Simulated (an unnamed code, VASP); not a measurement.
Two plane-wave programs on Sn2Pb

Contents of INCAR:

```
SYSTEM = Sn2Pb
ALGO = Fast
EDIFF = 1E-7
EDIFFG = -0.01
ENCUT = 600
GGA = PE
IBRION = 2
ISIF = 3
ISMEAR = 0
LASPH = .True.
LCHARG = .False.
LREAL = .False.
LWAVE = .False.
NELM = 60
NSW = 100
PREC = Accurate
SIGMA = 0.1
```

KPOINTS

```
k-points
0
Gamma
  6 6 12
  0 0 0
```

POSCAR

```
Sn2Pb
1.0
    5.7093762476      0.0000000000      0.0000000000
   -2.8546881238      4.9444648702      0.0000000000
    0.0000000000      0.0000000000      3.1648587394
Sn Pb
2 1
Direct
    0.3333333333      0.6666666667      0.0000000000
    0.6666666667      0.3333333333      0.0000000000
    0.0000000000      0.0000000000      0.0000000000
```

Input for the unnamed code:

```yaml
crystal:
  lattice:
    - [5.7093762476, 0.0, 0.0]
    - [-2.8546881238, 4.9444648702, 0.0]
    - [0.0, 0.0, 3.1648587394]
  atoms:
    - { symbol: Sn, position: [0.3333333333, 0.6666666667, 0.0] }
    - { symbol: Sn, position: [0.6666666667, 0.3333333333, 0.0] }
    - { symbol: Pb, position: [0.0, 0.0, 0.0] }
basis:
  ecutwfc: 420
kpoints:
  mp_grid: { grid: [6, 6, 12] }
hamiltonian:
  xc: pbe
scf:
  occupations: { method: gaussian, width: 0.1 }
output:
  forces: true
  stress: true
  eigenvalues: true
relax:
  adjacent_minimum: "off"
  f_tol: 0.01
  max_steps: 80
  cell: { stress_tol: 0.05 }
```

Alike in both runs: task relaxation of cell and atoms; functional PBE; k mesh 6 × 6 × 12; occupations gaussian, width 0.1 eV; no spin polarisation.

```csv
,VASP,unnamed code
version,VASP 6.6.1,unnamed code
potentials or method,"VASP PAW PBE potentials, release 64 (Sn_d, Pb_d)","scalar-relativistic, plane waves, PAW"
plane-wave cutoff (eV),600,420
valence electrons in the cell,42,42
```

```tsv
	VASP	unnamed code	unnamed code less VASP
gap on the k mesh at the Fermi level, each at its own relaxed structure (eV)	none	none	-
relaxed volume (Å³/atom)	29.91	29.91	+0.002
relaxed length of the cell vector where the two differ most in proportion (Å)	5.735	5.735	+0.0003
```

A gap of «none» marks a metal or a gap that the smearing closes.

Spin-orbit coupling is off throughout. Noted on VASP's run: too few bands were computed for a metal, which touches its energy and stress.

Time and hardware:

- unnamed code: 12 s of wall time on 1 thread of an AMD EPYC 9R45 (Zen 5), started by `dft run input.yaml --threads 1 --pin off --max-ram 2560MiB --backend cpu --events-out ev --progress --plain --runs-dir out`.

Each time is that of a single run on a host shared with other jobs, which can slow it. The unnamed code's time covers its whole relaxation, of 4 steps. The unnamed code was a development build. These times show the scale of the cost.
